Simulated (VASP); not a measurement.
# FeNi2 (Fd-3m) in VASP: further runs

Runs on FeNi2. Level: PBE. Tasks: single point.

Everything below comes from runs of VASP 6.6.1. Logs are shortened: lines on timing, memory, paths and dates and some standing lists are left out, and cuts for length are marked.

## 1. The cell of the first run

It takes space group Fd-3m (No. 227, cubic). Conventional cell: a = 6.416 Å, b = 6.416 Å, c = 6.416 Å, α = 90.00°, β = 90.00°, γ = 90.00°. Ni (site symmetry -3m) has 6 Ni at 2.27 Å and 6 Fe at 2.66 Å within 3.0 Å. Within 3.5 Å of Fe (site symmetry -43m) lie 12 Ni at 2.66 Å and 4 Fe at 2.78 Å.

## 2. Single point, PBE, collinear spin, ferromagnetic start

INCAR reads:

```
ALGO = Normal
EDIFF = 1E-6
ENCUT = 690
GGA = PE
GGA_COMPAT = False
ISIF = 2
ISMEAR = -1
ISPIN = 2
LASPH = True
LCHARG = True
LELF = True
LMAXMIX = 4
LORBIT = 11
LREAL = False
LVHAR = True
LWAVE = False
MAGMOM = 1 1 1 1 3 3
NBANDS = 65
NELM = 200
PREC = Accurate
SIGMA = 0.05
```

KPOINTS reads:

```
k-points
0
Gamma
  7 7 7
```

POSCAR reads:

```
FeNi2
1.0
    0.0000000000      3.2082218933      3.2082218933
    3.2082218933      0.0000000000      3.2082218933
    3.2082218933      3.2082218933      0.0000000000
Ni Fe
4 2
Direct
    0.6250000000      0.6250000000      0.6250000000
    0.1250000000      0.6250000000      0.6250000000
    0.6250000000      0.1250000000      0.6250000000
    0.6250000000      0.6250000000      0.1250000000
    0.0000000000      0.0000000000      0.0000000000
    0.2500000000      0.2500000000      0.2500000000
```

Potentials or basis: VASP PAW PBE potentials, release 64 (Ni_sv_GW, Fe_sv).

Command:

```console
> cat potpaw_PBE.64/Ni_sv_GW/POTCAR potpaw_PBE.64/Fe_sv/POTCAR > POTCAR
> mpirun -np 1 vasp_std > vasp.out
```

OUTCAR:

```text
EDIFF = 1E-6
   ENCUT = 690
   GGA = PE
   ISIF = 2
   ISMEAR = -1
   ISPIN = 2
   LASPH = True
   LORBIT = 11
   LREAL = False
   NELM = 200
   PREC = Accurate

 ion  position               nearest neighbor table
   1  0.625  0.625  0.625-   2 2.27   3 2.27   4 2.27   4 2.27   3 2.27   2 2.27
   2  0.125  0.625  0.625-   1 2.27   4 2.27   3 2.27   1 2.27   3 2.27   4 2.27
   3  0.625  0.125  0.625-   1 2.27   4 2.27   1 2.27   2 2.27   4 2.27   2 2.27
   4  0.625  0.625  0.125-   1 2.27   1 2.27   2 2.27   3 2.27   3 2.27   2 2.27
   5  0.000  0.000  0.000-
   6  0.250  0.250  0.250-

  LATTYP: Found a face centered cubic cell.
 ALAT       =     6.4164437866

  Lattice vectors:

 A1 = (   0.0000000000,   3.2082218933,   3.2082218933)
 A2 = (   3.2082218933,   0.0000000000,   3.2082218933)
 A3 = (   3.2082218933,   3.2082218933,   0.0000000000)

Analysis of symmetry for initial positions (statically):
=====================================================================
 Subroutine PRICEL returns:
 Original cell was already a primitive cell.

 Routine SETGRP: Setting up the symmetry group for a
 face centered cubic supercell.

 Subroutine GETGRP returns: Found 48 space group operations
 (whereof 24 operations were pure point group operations)
 out of a pool of 48 trial point group operations.

The static configuration has the point symmetry T_d .
 The point group associated with its full space group is O_h .

Analysis of symmetry for dynamics (positions and initial velocities):
=====================================================================
 Subroutine PRICEL returns:
 Original cell was already a primitive cell.

 Routine SETGRP: Setting up the symmetry group for a
 face centered cubic supercell.

 Subroutine GETGRP returns: Found 48 space group operations
 (whereof 24 operations were pure point group operations)
 out of a pool of 48 trial point group operations.

The dynamic configuration has the point symmetry T_d .
 The point group associated with its full space group is O_h .

Analysis of structural, dynamic, and magnetic symmetry:
=====================================================================
 Subroutine PRICEL returns:
 Original cell was already a primitive cell.

 Routine SETGRP: Setting up the symmetry group for a
 face centered cubic supercell.

 Subroutine GETGRP returns: Found 48 space group operations
 (whereof 24 operations were pure point group operations)
 out of a pool of 48 trial point group operations.

The overall configuration has the point symmetry T_d .
 The point group associated with its full space group is O_h .

 Subroutine INISYM returns: Found 48 space group operations
 (whereof 24 operations are pure point group operations),
 and found     1 'primitive' translations

----------------------------------------------------------------------------------------

                                     Primitive cell

  volume of cell :      66.0425

  direct lattice vectors                    reciprocal lattice vectors
     0.000000000  3.208221893  3.208221893    -0.155849569  0.155849569  0.155849569
     3.208221893  0.000000000  3.208221893     0.155849569 -0.155849569  0.155849569
     3.208221893  3.208221893  0.000000000     0.155849569  0.155849569 -0.155849569

  length of vectors
     4.537110913  4.537110913  4.537110913     0.269939372  0.269939372  0.269939372

  position of ions in fractional coordinates (direct lattice)
     0.625000000  0.625000000  0.625000000
     0.125000000  0.625000000  0.625000000
     0.625000000  0.125000000  0.625000000
     0.625000000  0.625000000  0.125000000
     0.000000000  0.000000000  0.000000000
     0.250000000  0.250000000  0.250000000

  ion indices of the primitive-cell ions
   primitive index   ion index
                 1           1
                 2           2
                 3           3
                 4           4
                 5           5
                 6           6

----------------------------------------------------------------------------------------

 KPOINTS: k-points

Automatic generation of k-mesh.
 Grid dimensions read from file:
 generate k-points for:    7    7    7

 Generating k-lattice:

  Cartesian coordinates                     Fractional coordinates (reciprocal lattice)
    -0.022264224  0.022264224  0.022264224     0.142857143  0.000000000  0.000000000
     0.022264224 -0.022264224  0.022264224     0.000000000  0.142857143  0.000000000
     0.022264224  0.022264224 -0.022264224     0.000000000  0.000000000  0.142857143

  Length of vectors
     0.038562767  0.038562767  0.038562767

  Shift w.r.t. Gamma in fractional coordinates (k-lattice)
     0.000000000  0.000000000  0.000000000

 Subroutine IBZKPT returns following result:
 ===========================================

 Found     20 irreducible k-points:

 Following reciprocal coordinates:
            Coordinates               Weight
  0.000000  0.000000  0.000000      1.000000
  0.142857  0.000000  0.000000      8.000000
  0.285714  0.000000  0.000000      8.000000
  0.428571  0.000000  0.000000      8.000000
  0.142857  0.142857  0.000000      6.000000
  0.285714  0.142857  0.000000     24.000000
[... 12 lines left out ...]
 -0.428571  0.428571  0.142857     24.000000
 -0.285714  0.428571  0.142857     24.000000
   k-points           NKPTS =     20   k-points in BZ     NKDIM =     20   number of bands    NBANDS=     65
   number of dos      NEDOS =    301   number of ions     NIONS =      6
   total plane-waves  NPLWV =  64000
   dimension x,y,z NGX =    40 NGY =   40 NGZ =   40
   dimension x,y,z NGXF=    80 NGYF=   80 NGZF=   80
   ions per type =               4   2
   NGX,Y,Z   is equivalent  to a cutoff of  14.66, 14.66, 14.66 a.u.
   NGXF,Y,Z  is equivalent  to a cutoff of  29.31, 29.31, 29.31 a.u.
 SYSTEM =  unknown system
   PREC   = accura    normal or accurate (medium, high low for compatibility)
   ISTART =      0    job   : 0-new  1-cont  2-samecut
   ICHARG =      2    charge: 1-file 2-atom 10-const
   ISPIN  =      2    spin polarized calculation?
   LNONCOLLINEAR =      F non collinear calculations
   LSORBIT =      F    spin-orbit coupling
   LASPH  =      T    aspherical Exc in radial PAW
   ENCUT  =  690.0 eV  50.71 Ry    7.12 a.u.   9.72  9.72  9.72*2*pi/ulx,y,z
   NELM   =    200;   NELMIN=  2; NELMDL= -5     # of ELM steps
   EDIFF  = 0.1E-05   stopping-criterion for ELM
   LREAL  =      F    real-space projection
   EDIFFG = 0.1E-04   stopping-criterion for IOM
   NSW    =      0    number of steps for IOM
   IBRION =     -1    ionic relax: 0-MD 1-quasi-New 2-CG
   NFREE  =      0    steps in history (QN), initial steepest desc. (CG)
   ISIF   =      2    stress and relaxation
   ISYM   =      2    0-nonsym 1-usesym 2-fastsym
   POTIM  = 0.5000    time-step for ionic-motion
   TEBEG  =    0.0;   TEEND  =   0.0 temperature during run
   PSTRESS=    0.0 pullay stress
   NELECT =     104.0000    total number of electrons
   NUPDOWN=      -1.0000    fix difference up-down
   EMIN   =  10.00;   EMAX   =-10.00  energy-range for DOS
   EFERMI =   0.00;   METHOD = LEGACY
   ISMEAR =    -1;   SIGMA  =   0.05  broadening in eV -4-tet -1-fermi 0-gaus
   EFERMI_NEDOS =   21; number of points for ismear=-14 and -15
   IALGO  =     38    algorithm
   IMIX   =      4    mixing-type and parameters
     AMIX     =   0.40;   BMIX     =  1.00
     AMIX_MAG =   1.60;   BMIX_MAG =  1.00
  volume/ion in A,a.u.               =      11.01        74.28
  Fermi-wavevector in a.u.,A,eV,Ry     =   1.904634  3.599236 49.356915  3.627631
  Thomas-Fermi vector in A             =   2.942793
   LORBIT       =     11    0 simple, 1 ext, 2 COOP (PROOUT), +10 PAW based schemes
   GGA     = PE    functional components
   LHFCALC =     F    Hartree Fock is set to
   AEXX    =    0.0000 exact exchange contribution
   IVDW    =     0    specifies the selected vdW correction
   LEPSILON=     F    determine dielectric tensor
   LRPA    =     F    only Hartree local field effects (RPA)
 spin polarized calculation
  energy-cutoff  :      690.00
  volume of cell :       66.04
 maximum number of plane-waves:      2738
   NGX = 19   NGY = 19   NGZ = 19

 number of electron     104.0000000 magnetization      10.0000000

 number of electron     103.9999984 magnetization       7.7773912

 Free energy of the ion-electron system (eV)
  ---------------------------------------------------
  ext. energy  EPLUGINS =         0.00000000
  ---------------------------------------------------
  free energy    TOTEN  =       -41.62608332 eV

  energy without entropy =      -41.57589939  energy(sigma->0) =      -41.60099136

 E-fermi :   9.6790     XC(G=0): -13.8062

 val. band max:        9.6742837665   @ k =   0.4286   0.0000   0.0000
 cond. band min:       9.7094087961   @ k =   0.4286   0.2857   0.0000
 fundamental gap:      0.0351250296
 Fermi energy:         9.6789759230

 spin component 1

 k-point     1 :       0.0000    0.0000    0.0000
  band No.  band energies     occupation
      1     -94.2011      1.00000
      2     -94.1265      1.00000
      3     -94.1265      1.00000
      4     -94.1265      1.00000
      5     -79.1869      1.00000
      6     -79.1738      1.00000
[... 56 lines left out ...]
     63      16.7236      0.00000
     64      17.1749      0.00000

 k-point     2 :       0.1429    0.0000    0.0000
  band No.  band energies     occupation
      1     -94.1983      1.00000
      2     -94.1291      1.00000
      3     -94.1264      1.00000
      4     -94.1264      1.00000
      5     -79.1864      1.00000
      6     -79.1743      1.00000
[... 1195 lines left out ...]
     63      20.6198      0.00000
     64      21.5005      0.00000

 k-point    20 :      -0.2857    0.4286    0.1429
  band No.  band energies     occupation
      1     -94.1689      1.00000
      2     -94.1584      1.00000
      3     -94.1264      1.00000
      4     -94.1264      1.00000
      5     -79.1813      1.00000
      6     -79.1794      1.00000
[... 56 lines left out ...]
     63      20.4884      0.00000
     64      20.5690      0.00000
 Fermi energy:         9.6789759230

 spin component 2

 k-point     1 :       0.0000    0.0000    0.0000
  band No.  band energies     occupation
      1     -93.4077      1.00000
      2     -93.3311      1.00000
      3     -93.3311      1.00000
      4     -93.3311      1.00000
      5     -75.8833      1.00000
      6     -75.8685      1.00000
[... 56 lines left out ...]
     63      17.3166      0.00000
     64      17.9630      0.00000

 k-point     2 :       0.1429    0.0000    0.0000
  band No.  band energies     occupation
      1     -93.4048      1.00000
      2     -93.3337      1.00000
      3     -93.3310      1.00000
      4     -93.3310      1.00000
      5     -75.8828      1.00000
      6     -75.8690      1.00000
[... 1195 lines left out ...]
     63      21.0252      0.00000
     64      21.9130      0.00000

 k-point    20 :      -0.2857    0.4286    0.1429
  band No.  band energies     occupation
      1     -93.3746      1.00000
      2     -93.3639      1.00000
      3     -93.3310      1.00000
      4     -93.3310      1.00000
      5     -75.8769      1.00000
      6     -75.8749      1.00000
[... 56 lines left out ...]
     63      20.8902      0.00000
     64      20.9831      0.00000
 [bands above 64 left out]

------------------------ aborting loop because EDIFF is reached ----------------------------------------

  FORCE on cell =-STRESS in cart. coord.  units (eV):
  Direction    XX          YY          ZZ          XY          YZ          ZX
  --------------------------------------------------------------------------------------
  -------------------------------------------------------------------------------------
  Total        4.7052515      4.7052515      4.7052515     -0.0000000      0.0000000      0.0000000
  in kB      114.1485055    114.1485055    114.1485055     -0.0000000      0.0000000      0.0000000
  external PRESSURE =     114.1485055 kB  Pullay stress =       0.0000000 kB

 VOLUME and BASIS-vectors are now :
 -----------------------------------------------------------------------------
  energy-cutoff  :      690.00
  volume of cell :       66.04
      direct lattice vectors                 reciprocal lattice vectors
     0.000000000  3.208221893  3.208221893    -0.155849569  0.155849569  0.155849569
     3.208221893  0.000000000  3.208221893     0.155849569 -0.155849569  0.155849569
     3.208221893  3.208221893  0.000000000     0.155849569  0.155849569 -0.155849569

 POSITION                                       TOTAL-FORCE (eV/Angst)
 -----------------------------------------------------------------------------------
      4.01028      4.01028      4.01028         0.000000      0.000000      0.000000
      4.01028      2.40617      2.40617        -0.000000      0.000000      0.000000
      2.40617      4.01028      2.40617         0.000000      0.000000      0.000000
      2.40617      2.40617      4.01028        -0.000000      0.000000      0.000000
      0.00000      0.00000      0.00000         0.000000      0.000000      0.000000
      1.60411      1.60411      1.60411        -0.000000     -0.000000     -0.000000
 -----------------------------------------------------------------------------------
    total drift:                                0.000000      0.000000      0.000000

  FREE ENERGIE OF THE ION-ELECTRON SYSTEM (eV)
  ---------------------------------------------------
  free  energy   TOTEN  =       -41.6260833217 eV

  energy  without entropy=      -41.5758993927  energy(sigma->0) =      -41.60099136

 total charge

# of ion       s       p       d       f       tot
--------------------------------------------------
    1        2.277   6.367   7.836   0.008  16.486
    2        2.277   6.367   7.836   0.008  16.486
    3        2.277   6.367   7.836   0.008  16.486
    4        2.277   6.367   7.836   0.008  16.486
    5        2.152   6.015   5.477   0.000  13.644
    6        2.152   6.015   5.477   0.000  13.644
--------------------------------------------------
tot         13.410  37.496  42.297   0.031  93.233

 magnetization (x)

# of ion       s       p       d       f       tot
--------------------------------------------------
    1       -0.008  -0.044   0.644  -0.000   0.592
    2       -0.008  -0.044   0.644  -0.000   0.592
    3       -0.008  -0.044   0.644  -0.000   0.592
    4       -0.008  -0.044   0.644  -0.000   0.592
    5        0.004   0.002   2.762   0.000   2.768
    6        0.004   0.002   2.762   0.000   2.768
--------------------------------------------------
tot         -0.025  -0.172   8.099  -0.000   7.902
```

It took 11 min on 1 thread of AMD EPYC 7R13 (Zen 3), shared host; peak memory 0.38 GiB.

What came out:

| Item | Value |
| --- | --- |
| Free energy | -41.6261 eV |
| Pressure | 11.4 GPa |
| Net moment | 7.78 μB per cell |
| Site moments | Ni +0.59; Fe +2.77 μB |
| Valence electrons inside the program's atomic spheres | Ni 16.49; Fe 13.64 |

Levels at points of the mesh, in eV from the Fermi level:
Spin up:
| k point | band 52 | band 53 | band 54 | band 55 | band 56 | band 57 | band 58 | band 59 | band 60 | band 61 |
| --- | --- | --- | --- | --- | --- | --- | --- | --- | --- | --- |
| (0.00, 0.00, 0.00) | -0.80 | -0.13 | -0.13 | -0.13 | 0.98 | 2.82 | 2.82 | 2.82 | 6.44 | 6.44 |
Spin down:
```csv
k point,band 45,band 46,band 47,band 48,band 49,band 50,band 51,band 52
"(0.00, 0.00, 0.00)",-0.71,-0.71,-0.71,0.36,0.36,0.36,0.72,0.72
```

Caveat: the cell stands under pressure.

## 3. Single point, PBE, collinear spin, ferromagnetic start

This run uses another cell than the first one, of 11.24 Å³/atom.

INCAR reads:

```
ALGO = Normal ; EDIFF = 1E-6
ENCUT = 690 ; GGA = PE
GGA_COMPAT = F ; ISIF = 2
ISMEAR = -1 ; ISPIN = 2
LASPH = T ; LCHARG = F
LMAXMIX = 4 ; LORBIT = 11
LREAL = F ; LWAVE = F
MAGMOM = 1 1 1 1 3 3 ; NBANDS = 65
NELM = 200 ; PREC = Accurate
SIGMA = 0.05
```

KPOINTS is that of step 2.

POSCAR: that of step 2 with these lines changed.

```diff
@@ -2,5 +2,5 @@
 1.0
-    0.0000000000      3.2082218933      3.2082218933
-    3.2082218933      0.0000000000      3.2082218933
-    3.2082218933      3.2082218933      0.0000000000
+    0.0000000000      3.2308157497      3.2308157497
+    3.2308157497      0.0000000000      3.2308157497
+    3.2308157497      3.2308157497      0.0000000000
 Ni Fe
```

Potentials or basis: VASP PAW PBE potentials, release 64 (Ni_sv_GW, Fe_sv).

Command:

```console
> cat potpaw_PBE.64/Ni_sv_GW/POTCAR potpaw_PBE.64/Fe_sv/POTCAR > POTCAR
> mpirun -np 1 vasp_std > vasp.out
```

Wall time 10 min (1 thread of Intel Xeon Platinum 8488C (Sapphire Rapids), shared host); peak memory 0.42 GiB.

The run converged. Its results:

```
Free energy                                           : -41.7172 eV
Pressure                                              : 6.7 GPa
Net moment                                            : 7.83 μB per cell
Site moments                                          : Ni +0.59; Fe +2.80 μB
Valence electrons inside the program's atomic spheres : Ni 16.46; Fe 13.63
```

Levels at points of the mesh, in eV from the Fermi level:
Spin up:
```csv
k point,band 54,band 55,band 56,band 57,band 58,band 59
"(0.00, 0.00, 0.00)",-0.15,-0.15,0.96,2.75,2.75,2.75
```
Spin down:
| k point | band 44 | band 45 | band 46 | band 47 | band 48 | band 49 | band 50 | band 51 | band 52 | band 53 |
| --- | --- | --- | --- | --- | --- | --- | --- | --- | --- | --- |
| (0.00, 0.00, 0.00) | -0.82 | -0.70 | -0.70 | -0.70 | 0.36 | 0.36 | 0.36 | 0.69 | 0.69 | 0.69 |

Caveat: the cell stands under pressure.
